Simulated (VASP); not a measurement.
Wanted: the native input for a VASP 6.6.1 run.

- Task: single point
- Functional: r2SCAN
- Potentials or basis: VASP PAW PBE potentials, release 64 (Si, Ge_d)
- Cutoff: 550 eV
- k mesh: 12 × 12 × 10
- Occupations: gaussian, width 0.1 eV
- Spin: no spin polarisation
- Dipole correction: no
- Further INCAR settings: ALGO = Normal; EDIFF = 1e-06; NBANDS = 26

Crystal: Si5Ge.

```
Si Ge
1.0
     4.90972    0.00000    0.00000
    -2.45486    4.25195    0.00000
     0.00000    0.00000    4.43583
Si Ge
5 1
Direct
  0.36405 0.36405 0.00000
  0.00000 0.63595 0.00000
  0.63595 0.00000 0.00000
  0.66667 0.33333 0.50000
  0.33333 0.66667 0.50000
  0.00000 0.00000 0.50000
```

One way to write it, as run:

POSCAR

```
Si5Ge
1.0
    4.9097235908     -0.0000000029      0.0000000000
   -2.4548617929      4.2519453566      0.0000000000
    0.0000000000      0.0000000000      4.4358314861
Si Ge
5 1
Direct
    0.3640533221      0.3640533221      0.0000000000
    0.0000000000      0.6359466779      0.0000000000
    0.6359466779      0.0000000000      0.0000000000
    0.6666666667      0.3333333333      0.5000000000
    0.3333333333      0.6666666667      0.5000000000
    0.0000000000      0.0000000000      0.5000000000
```

INCAR.step1

```
ALGO = Normal
EDIFF = 1E-5
ENCUT = 550
GGA = PE
GGA_COMPAT = F
ISMEAR = 0
LASPH = T
LCHARG = F
LREAL = F
LWAVE = T
NBANDS = 26
NELM = 120
PREC = Accurate
SIGMA = 0.1
```

INCAR.step2

```
ALGO = Normal
EDIFF = 1E-6
ENCUT = 550
GGA_COMPAT = F
ISIF = 2
ISMEAR = 0
ISTART = 1
LASPH = T
LCHARG = F
LMIXTAU = T
LREAL = F
LWAVE = F
METAGGA = R2SCAN
NBANDS = 26
NELM = 120
PREC = Accurate
SIGMA = 0.1
```

KPOINTS

```
k-points
0
Gamma
  12 12 10
```

Potentials or basis: VASP PAW PBE potentials, release 64 (Si, Ge_d).

Run with:

```console
$ cat potpaw_PBE.64/Si/POTCAR potpaw_PBE.64/Ge_d/POTCAR > POTCAR
$ cp INCAR.step1 INCAR
$ mpirun -np 1 vasp_std > vasp.out
$ cp INCAR.step2 INCAR
$ mpirun -np 1 vasp_std > vasp.out
```

Results of the run:

```json
{"Pressure": "-2.7 GPa", "Largest force": "0.095 eV/Å", "Band gap on the k mesh": "zero (bands 17 and 18 overlap by 4.82 eV)"}
```

Caveat: the PAW data sets were made with another functional, which shifts forces and pressure a little.

Run time: 29 min on 1 thread of Oxide Virtual Turin-like Processor, with other jobs on the host, peak memory 0.38 GiB.
